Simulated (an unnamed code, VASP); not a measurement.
# Ca2SiN2 in VASP and in the unnamed code

Contents of INCAR:

```
SYSTEM = Ca2SiN2
PREC = Accurate
ENCUT = 600
EDIFF = 1E-7
ISMEAR = 0
SIGMA = 0.1
LREAL = .False.
LASPH = .True.
NELM = 120
ALGO = Normal
ISIF = 3
LWAVE = .False.
LCHARG = .False.
GGA = PE
IBRION = 2
NSW = 90
EDIFFG = -0.04
GGA_COMPAT = .False.
NELMIN = 4
```

File KPOINTS:

```
regular mesh
0
Gamma
  4 4 4
  0 0 0
```

Contents of POSCAR:

```
Ca2SiN2
1.0
    4.1263992900      0.0000000000      0.0000000000
    0.0000000000      4.1263992900      0.0000000000
    0.0000000000      0.0000000000      4.6995069800
Ca Si N
2 1 2
Direct
    0.0000000000      0.5000000000      0.0000000000
    0.5000000000      0.0000000000      0.0000000000
    0.5000000000      0.5000000000      0.5000000000
    0.5000000000      0.5000000000      0.8819473900
    0.5000000000      0.5000000000      0.1180526100
```

Input for the unnamed code:

```yaml
crystal:
  lattice:
    - [4.12639929, 0.0, 0.0]
    - [0.0, 4.12639929, 0.0]
    - [0.0, 0.0, 4.69950698]
  atoms:
    - { symbol: Ca, position: [0.0, 0.5, 0.0] }
    - { symbol: Ca, position: [0.5, 0.0, 0.0] }
    - { symbol: Si, position: [0.5, 0.5, 0.5] }
    - { symbol: "N", position: [0.5, 0.5, 0.88194739] }
    - { symbol: "N", position: [0.5, 0.5, 0.11805261] }
basis:
  ecutwfc: 420
kpoints:
  mp_grid: { grid: [4, 4, 4] }
hamiltonian:
  xc: pbe
scf:
  occupations: { method: gaussian, width: 0.1 }
  lower_state_search: "off"
output:
  forces: true
  stress: true
  eigenvalues: true
relax:
  adjacent_minimum: "off"
  f_tol: 0.04
  max_steps: 70
  cell: { stress_tol: 0.4 }
```

Alike in both runs: task relaxation of cell and atoms; functional PBE; k mesh 4 × 4 × 4; occupations gaussian, width 0.1 eV; no spin polarisation.

|  | VASP | unnamed code |
| --- | --- | --- |
| version | VASP 6.6.1 | unnamed code |
| potentials or method | VASP PAW PBE potentials, release 64 (Ca_sv, Si, N) | scalar-relativistic, plane waves, PAW |
| plane-wave cutoff (eV) | 600 | 420 |
| valence electrons in the cell | 34 | 34 |

VASP gave:

```
gap on the k mesh at the Fermi level, each at its own relaxed structure (eV)  : none
relaxed volume (Å³/atom)                                                      : 23.24
relaxed length of the cell vector where the two differ most in proportion (Å) : 5.878
```

Which values does the unnamed code return?

gap on the k mesh at the Fermi level, each at its own relaxed structure (eV): none; relaxed volume (Å³/atom): 23.47; relaxed length of the cell vector where the two differ most in proportion (Å): 5.122.

A gap of «none» marks a metal or a gap that the smearing closes. One of these differences is far larger than is usual between the two programs; its cause wasn't traced.

The k mesh is coarse, so the values compare programs but aren't converged. Noted on VASP's run: the standard files for N, O and F lose accuracy on very short bonds; the volume moved by over 15 %.

Time and hardware:

- unnamed code: 95 s of wall time on 1 thread of an Intel Xeon at 2.5 GHz (Skylake/Cascade Lake), started by `dft run input.yaml --threads 1 --pin off --max-ram 2560MiB --backend cpu --events-out ev --progress --plain --runs-dir out`.

Each run was timed once on a shared host, so it is rough. The unnamed code's time covers its whole relaxation, of 10 steps. The unnamed code was a development build.
